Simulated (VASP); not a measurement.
Write the native input for VASP 6.6.1 that does the following.

```
Task                   : single point
Functional             : PBE
Potentials or basis    : VASP PAW PBE potentials, release 64 (Zr_sv, Al, N)
Cutoff                 : 520 eV
k mesh                 : 6 × 6 × 2
Occupations            : gaussian, width 0.1 eV
Spin                   : no spin polarisation
Dipole correction      : no
Further INCAR settings : ALGO = Normal; EDIFF = 1e-06; NBANDS = 26
```

The structure of ZrAl2N3 lies in POSCAR:

```
ZrAl2N3
1.0
    3.2551487178     -0.0000000028      0.0000000000
   -1.6275743565      2.8190414841      0.0000000000
    0.0000000000      0.0000000000      8.0692830311
Zr Al N
1 2 3
Direct
    0.3333333333      0.6666666667      0.6725487166
    0.0000000000      0.0000000000      0.0095256678
    0.6666666667      0.3333333333      0.3182837256
    0.3333333333      0.6666666667      0.9433976497
    0.6666666667      0.3333333333      0.5574394296
    0.0000000000      0.0000000000      0.2488048107
```

The input as run:

INCAR

```
SYSTEM = ZrAl2N3
PREC     = Accurate       ! precision mode
ENCUT    = 520            ! plane-wave cutoff, eV
EDIFF    = 1E-6           ! SCF threshold, eV
ISMEAR   = 0              ! smearing method
SIGMA    = 0.1            ! smearing width, eV
LREAL    = .False.        ! projectors in reciprocal space
LASPH    = .True.         ! aspherical terms in the spheres
NELM     = 60             ! most SCF steps
ALGO     = Normal         ! electronic algorithm
ISIF     = 2              ! what is computed and relaxed
LWAVE    = .False.        ! write WAVECAR
LCHARG   = .False.        ! write CHGCAR
GGA      = PE             ! functional
NBANDS   = 26             ! bands
```

KPOINTS

```
regular mesh
0
Gamma
  6 6 2
  0 0 0
```

Potentials or basis: VASP PAW PBE potentials, release 64 (Zr_sv, Al, N).

Command:

```bash
$ cat potpaw_PBE.64/Zr_sv/POTCAR potpaw_PBE.64/Al/POTCAR potpaw_PBE.64/N/POTCAR > POTCAR
$ mpirun -np 1 vasp_std > vasp.out
```

It gave:

| Quantity | Value |
| --- | --- |
| Pressure | -0.3 GPa |
| Largest force | 0.034 eV/Å |
| Band gap on the k mesh | zero (an odd number of electrons rules out a gap without spin polarisation) |

Caveat: the k points lie up to 0.39 Å⁻¹ apart, too coarse for converged energies and pressures of a metal; an odd number of electrons without spin polarisation forces a metal; a magnetic or distorted state may lie lower.

It took 35 s on 1 thread of Intel Xeon 8259CL, on a shared host, peak memory 0.18 GiB.
